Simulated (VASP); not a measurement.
Set up this calculation in VASP 6.6.1, as the native input.

- Task: relaxation of cell and atoms
- Functional: PBE
- Potentials or basis: VASP PAW PBE potentials, release 64 (Cr_pv)
- Cutoff: 600 eV
- k mesh: 20 × 20 × 20
- Occupations: fermi-dirac, width 0.15 eV
- Spin: no spin polarisation
- Dipole correction: no
- Further INCAR settings: ALGO = Normal; EDIFF = 1e-07; IBRION = 2; EDIFFG = -0.001; NSW = 80; ISIF = 3

The structure of Cr lies in POSCAR:

```
Cr
1.0
   -1.4239150034      1.4239150034      1.4239150034
    1.4239150034     -1.4239150034      1.4239150034
    1.4239150034      1.4239150034     -1.4239150034
Cr
1
Direct
    0.0000000000      0.0000000000      0.0000000000
```

These files were run (other wordings do the same):

INCAR

```
  PREC = Accurate
  ENCUT = 600
  EDIFF = 1E-7
  ISMEAR = -1
  SIGMA = 0.15
  LREAL = F
  LASPH = T
  NELM = 100
  ALGO = Normal
  ISIF = 3
  LWAVE = F
  LCHARG = F
  GGA = PE
  IBRION = 2
  NSW = 80
  EDIFFG = -0.001
```

KPOINTS

```
regular mesh
0
Gamma
  20 20 20
```

Potentials or basis: VASP PAW PBE potentials, release 64 (Cr_pv).

Launch:

```bash
$ cat potpaw_PBE.64/Cr_pv/POTCAR > POTCAR
$ mpirun -np 1 vasp_std > vasp.out
```

Results of the run:

| Property | Result |
| --- | --- |
| Relaxed volume | 11.54 Å³/atom |
| Relaxed cell | a = 2.466 Å, b = 2.466 Å, c = 2.466 Å, α = 109.47°, β = 109.47°, γ = 109.47° |
| Space group after relaxing (to 0.05 Å) | Im-3m (No. 229) |
| Energy gained by relaxing | 0.0 meV/atom |
| Ionic steps | 9 |
| Pressure after relaxing | 0.0 GPa |
| Band gap on the k mesh | zero (band 6 reaches 13.44 eV, above the bottom of band 7 at 10.08 eV) |

Caveat: the run has no spin polarisation.

It took 3.6 min on 1 thread of AMD EPYC 7R13, with other jobs on the host, peak memory 0.13 GiB.
